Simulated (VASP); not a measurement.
# Ti2Co (Fd-3m) in VASP: a series of runs, part 2 of 2

VASP 6.6.1.

**4. Single point, PBEsol, collinear spin, ferromagnetic start**

This run uses another cell than the first one, of 12.70 Å³/atom.

File INCAR:

```
  PREC = Accurate
  ENCUT = 520
  EDIFF = 1E-6
  ISMEAR = 0
  SIGMA = 0.5
  LREAL = F
  LASPH = T
  NELM = 150
  ALGO = Normal
  ISIF = 2
  LWAVE = F
  LCHARG = T
  ISPIN = 2
  MAGMOM = 0 0 0 0 0.59 0.59
  LORBIT = 11
  LMAXMIX = 4
  GGA = PS
  LELF = T
  LVHAR = T
  NBANDS = 46
```

File KPOINTS:

```
Automatic mesh
0
Gamma
  10 10 10
```

File POSCAR:

```
Ti2Co
1.0
    0.0000000000      3.3650000000      3.3650000000
    3.3650000000      0.0000000000      3.3650000000
    3.3650000000      3.3650000000      0.0000000000
Ti Co
4 2
Direct
    0.1250000000      0.1250000000      0.1250000000
    0.6250000000      0.1250000000      0.1250000000
    0.1250000000      0.1250000000      0.6250000000
    0.1250000000      0.6250000000      0.1250000000
    0.5000000000      0.5000000000      0.5000000000
    0.7500000000      0.7500000000      0.7500000000
```

Potentials or basis: VASP PAW PBE potentials, release 64 (Ti_sv, Co).

Run with:

```console
> cat potpaw_PBE.64/Ti_sv/POTCAR potpaw_PBE.64/Co/POTCAR > POTCAR
> mpirun -np 1 vasp_std > vasp.out
```

OUTCAR:

```text
PREC = Accurate
   ENCUT = 520
   EDIFF = 1E-6
   ISMEAR = 0
   LREAL = F
   LASPH = T
   NELM = 150
   ISIF = 2
   ISPIN = 2
   LORBIT = 11
   GGA = PS

 ion  position               nearest neighbor table
   1  0.125  0.125  0.125-   2 2.38   3 2.38   4 2.38   3 2.38   4 2.38   2 2.38   6 2.79   5 2.79
                             6 2.79   5 2.79   6 2.79   5 2.79
   2  0.625  0.125  0.125-   1 2.38   3 2.38   4 2.38   1 2.38   3 2.38   4 2.38   6 2.79   5 2.79
                             5 2.79   6 2.79   5 2.79   6 2.79
   3  0.125  0.125  0.625-   1 2.38   1 2.38   2 2.38   4 2.38   4 2.38   2 2.38   6 2.79   5 2.79
                             6 2.79   5 2.79   6 2.79   5 2.79
   4  0.125  0.625  0.125-   1 2.38   3 2.38   1 2.38   2 2.38   3 2.38   2 2.38   6 2.79   5 2.79
                             6 2.79   5 2.79   6 2.79   5 2.79
[... 2556 lines left out ...]
      0.84125      2.52375      2.52375         0.000000     -0.000000      0.000000
      2.52375      2.52375      0.84125        -0.000000     -0.000000      0.000000
      2.52375      0.84125      2.52375         0.000000     -0.000000      0.000000
      3.36500      3.36500      3.36500         0.000000      0.000000     -0.000000
      5.04750      5.04750      5.04750        -0.000000     -0.000000     -0.000000
 -----------------------------------------------------------------------------------
    total drift:                                0.000000      0.000000      0.000000

  FREE ENERGIE OF THE ION-ELECTRON SYSTEM (eV)
  ---------------------------------------------------
  free  energy   TOTEN  =       -46.3769709525 eV

  energy  without entropy=      -45.3570348472  energy(sigma->0) =      -45.86700290

 total charge

# of ion       s       p       d       tot
------------------------------------------
    1        2.306   6.154   2.334  10.794
    2        2.306   6.154   2.334  10.794
    3        2.306   6.154   2.334  10.794
    4        2.306   6.154   2.334  10.794
    5        0.455   0.452   7.220   8.128
    6        0.455   0.452   7.220   8.128
--------------------------------------------------
tot         10.134  25.519  23.778  59.431

 magnetization (x)

# of ion       s       p       d       tot
------------------------------------------
    1       -0.000  -0.000  -0.000  -0.000
    2       -0.000  -0.000  -0.000  -0.000
    3       -0.000  -0.000  -0.000  -0.000
    4       -0.000  -0.000  -0.000  -0.000
    5        0.000   0.000   0.001   0.001
    6        0.000   0.000   0.001   0.001
--------------------------------------------------
tot         -0.000  -0.000   0.002   0.002
```

OSZICAR:

```text
N       E                     dE             d eps       ncg     rms          rms(c)
DAV:   1     0.832274184565E+03    0.83227E+03   -0.30316E+04  8680   0.189E+03
DAV:   2     0.603674116349E+02   -0.77191E+03   -0.74542E+03  8654   0.539E+02
[... 17 lines left out ...]
DAV:  20    -0.463769292313E+02   -0.17217E-04   -0.28964E-04 10752   0.129E-01    0.391E-02
DAV:  21    -0.463769461421E+02   -0.16911E-04   -0.10928E-04 10472   0.677E-02    0.354E-02
DAV:  22    -0.463769564467E+02   -0.10305E-04   -0.48940E-05 10674   0.534E-02    0.315E-02
DAV:  23    -0.463769687959E+02   -0.12349E-04   -0.43902E-04 11770   0.171E-01    0.206E-02
DAV:  24    -0.463769713819E+02   -0.25860E-05   -0.34205E-05  9896   0.291E-02    0.154E-02
DAV:  25    -0.463769709525E+02    0.42939E-06   -0.34273E-06  6468   0.153E-02
   1 F= -.46376971E+02 E0= -.45867003E+02  d E =-.101994E+01  mag=     0.0025
```

stdout:

```text
POSCAR found type information on POSCAR TiCo
 POSCAR found :  2 types and       6 ions
 scaLAPACK will be used
 -----------------------------------------------------------------------------
|                                                                             |
|                                                                             |
|     You enforced a specific xc type in the INCAR file but a different       |
|     I HOPE YOU KNOW WHAT YOU ARE DOING!                                     |
|                                                                             |
 -----------------------------------------------------------------------------

 LDA part: xc-table for (Slater+PW92), standard interpolation
 POSCAR, INCAR and KPOINTS ok, starting setup
 FFT: planning ... GRIDC
 FFT: planning ... GRID_SOFT
 FFT: planning ... GRID
 WAVECAR not read
 entering main loop
```

It took 12 min on 1 thread of Intel Xeon 8259CL, shared host; peak memory 0.4 GiB.

Results:

```yaml
Free_energy: -46.3770 eV
Pressure: 17.1 GPa
Band_gap_on_the_k_mesh: zero (filled and empty bands overlap)
Net_moment: 0.00 μB per cell
Valence_electrons_inside_the_program's_atomic_spheres: Ti 10.79; Co 8.13
```

Caveat: the cell stands under pressure; so wide a smearing shifts energies and pressures; the moments typed at the start vanished in this run; the PAW data sets were made with another functional, which shifts forces and pressure a little.

**5. Single point, PBEsol**

This run uses another cell than the first one, of 14.99 Å³/atom.

File INCAR:

```
PREC = Accurate ; ENCUT = 550
EDIFF = 1E-6 ; ISMEAR = 0
SIGMA = 0.1 ; LREAL = F
LASPH = T ; NELM = 300
ALGO = All ; ISIF = 2
LWAVE = F ; LCHARG = F
GGA = PS ; NBANDS = 42
GGA_COMPAT = F ; ISEARCH = 1
KPAR = 4
```

File KPOINTS:

```
regular mesh
0
Gamma
  10 10 10
```

Changes to POSCAR since step 4:

```diff
@@ -2,5 +2,5 @@
 1.0
-    0.0000000000      3.3650000000      3.3650000000
-    3.3650000000      0.0000000000      3.3650000000
-    3.3650000000      3.3650000000      0.0000000000
+    0.0000000000      3.5558688747      3.5558688747
+    3.5558688747      0.0000000000      3.5558688747
+    3.5558688747      3.5558688747      0.0000000000
 Ti Co
```

Potentials or basis: VASP PAW PBE potentials, release 64 (Ti_sv, Co).

Run with:

```console
> cat potpaw_PBE.64/Ti_sv/POTCAR potpaw_PBE.64/Co/POTCAR > POTCAR
> mpirun -np 4 vasp_std > vasp.out
```

OUTCAR:

```text
PREC = Accurate
   ENCUT = 550
   EDIFF = 1E-6
   ISMEAR = 0
   LREAL = F
   LASPH = T
   NELM = 300
   ISIF = 2
   GGA = PS

 ion  position               nearest neighbor table
   1  0.125  0.125  0.125-   2 2.51   3 2.51   4 2.51   3 2.51   4 2.51   2 2.51   6 2.95   5 2.95
                             6 2.95   5 2.95   6 2.95   5 2.95
   2  0.625  0.125  0.125-   1 2.51   3 2.51   4 2.51   1 2.51   3 2.51   4 2.51   5 2.95   6 2.95
                             5 2.95   5 2.95   6 2.95   6 2.95
   3  0.125  0.125  0.625-   1 2.51   1 2.51   2 2.51   4 2.51   4 2.51   2 2.51   6 2.95   5 2.95
                             6 2.95   5 2.95   6 2.95   5 2.95
   4  0.125  0.625  0.125-   1 2.51   3 2.51   1 2.51   2 2.51   3 2.51   2 2.51   5 2.95   6 2.95
[... 1294 lines left out ...]
  Total       -4.2295762     -4.2295762     -4.2295762      0.0000000      0.0000000     -0.0000000
  in kB      -75.3598855    -75.3598855    -75.3598855      0.0000000      0.0000000     -0.0000000
  external PRESSURE =     -75.3598855 kB  Pullay stress =       0.0000000 kB

 VOLUME and BASIS-vectors are now :
 -----------------------------------------------------------------------------
  energy-cutoff  :      550.00
  volume of cell :       89.92
      direct lattice vectors                 reciprocal lattice vectors
     0.000000000  3.555868875  3.555868875    -0.140612609  0.140612609  0.140612609
     3.555868875  0.000000000  3.555868875     0.140612609 -0.140612609  0.140612609
     3.555868875  3.555868875  0.000000000     0.140612609  0.140612609 -0.140612609

 POSITION                                       TOTAL-FORCE (eV/Angst)
 -----------------------------------------------------------------------------------
      0.88897      0.88897      0.88897         0.000000      0.000000     -0.000000
      0.88897      2.66690      2.66690         0.000000      0.000000     -0.000000
      2.66690      2.66690      0.88897         0.000000      0.000000     -0.000000
      2.66690      0.88897      2.66690         0.000000      0.000000     -0.000000
      3.55587      3.55587      3.55587         0.000000      0.000000      0.000000
      5.33380      5.33380      5.33380        -0.000000     -0.000000     -0.000000
 -----------------------------------------------------------------------------------
    total drift:                                0.000000     -0.000000      0.000000

  FREE ENERGIE OF THE ION-ELECTRON SYSTEM (eV)
  ---------------------------------------------------
  free  energy   TOTEN  =       -46.0553723834 eV

  energy  without entropy=      -45.9848732029  energy(sigma->0) =      -46.02012279
```

OSZICAR:

```text
N       E                     dE             d eps       ncg     rms           ort
DAV:   1     0.825358554782E+03    0.82536E+03   -0.34545E+04  1974   0.220E+03
DAV:   2     0.582302773193E+02   -0.76713E+03   -0.75008E+03  1974   0.582E+02
DAV:   3    -0.388288978943E+02   -0.97059E+02   -0.90891E+02  1974   0.188E+02
[... 42 lines left out ...]
CGA:  46    -0.460553693030E+02   -0.68100E-06   -0.69261E-06  1974   0.106E-04   0.196E-06
SDA:  47    -0.460553708320E+02   -0.15290E-05   -0.15280E-05  1974   0.808E-05  -0.201E-06
CGA:  48    -0.460553711103E+02   -0.27829E-06   -0.28273E-06  1974   0.291E-05   0.531E-06
CGA:  49    -0.460553722414E+02   -0.11311E-05   -0.11181E-05  1974   0.284E-05   0.571E-07
CGA:  50    -0.460553723834E+02   -0.14203E-06   -0.14220E-06  1974   0.213E-05  -0.303E-06
   1 F= -.46055372E+02 E0= -.46020123E+02  d E =-.704992E-01
```

stdout:

```text
POSCAR found type information on POSCAR TiCo
 POSCAR found :  2 types and       6 ions
 scaLAPACK will be used
 -----------------------------------------------------------------------------
|                                                                             |
[... 100 lines left out ...]
 gam= 3.182 trial= 0.343  step=  0.1359 mean=  0.3435
 gam= 0.257 g(H,U,f)=  0.662E-05 0.161E-05 0.326E-06 ort(H,U,f) = 0.244E-05-0.292E-05-0.217E-06
 gam= 0.257 trial= 0.323  step=  0.3252 mean=  0.3227
 gam= 2.555 g(H,U,f)=  0.826E-05 0.113E-04 0.225E-05 ort(H,U,f) = 0.267E-05-0.203E-05-0.653E-06
 gam= 2.555 trial= 0.323  step=  0.1793 mean=  0.3229
 gam= 0.337 g(H,U,f)=  0.464E-05 0.234E-05 0.388E-06 ort(H,U,f) = 0.275E-05-0.312E-05-0.345E-06
 gam= 0.337 trial= 0.309  step=  0.1942 mean=  0.3086
```

It took 6.9 min on 4 MPI ranks of Intel Xeon Platinum 8259CL at 2.50GHz (Skylake/Cascade Lake), shared host; peak memory 0.49 GiB.

What came out:

* Free energy: -46.0554 eV
* Pressure: -7.5 GPa
* Band gap on the k mesh: zero (bands 33 and 34 overlap by 0.39 eV)

Caveat: the cell stands under tension; the PAW data sets were made with another functional, which shifts forces and pressure a little; the run has no spin polarisation.

**6. The runs side by side**

```csv
spin,cell,cutoff (eV),smearing,second try,gap on the mesh (eV),pressure (GPa)
off,"a = 4.821 Å, angles 60.0°, 6 atoms",550,gaussian 0.1 eV,not_converged,none,8.5
off,"a = 4.418 Å, angles 60.0°, 6 atoms",550,gaussian 0.1 eV,not_converged,none,80.5
"collinear, ferromagnetic start","a = 4.759 Å, angles 60.0°, 6 atoms",520,gaussian 0.5 eV,-,none,17.1
off,"a = 5.029 Å, angles 60.0°, 6 atoms",550,gaussian 0.1 eV,not_converged,none,-7.5
```

Alike in all rows: task single point; level PBEsol; potentials or basis VASP PAW PBE potentials, release 64 (Ti_sv, Co); k mesh 10 × 10 × 10.

Caveats: the PAW data sets were made with another functional, which shifts forces and pressure a little; the cell stands under pressure (at least some runs); so wide a smearing shifts energies and pressures (at least some runs); the moments typed at the start vanished in this run (at least some runs); the cell stands under tension (at least some runs).

Total energies depend on the potentials used, so only differences within one code and one set of settings carry meaning.
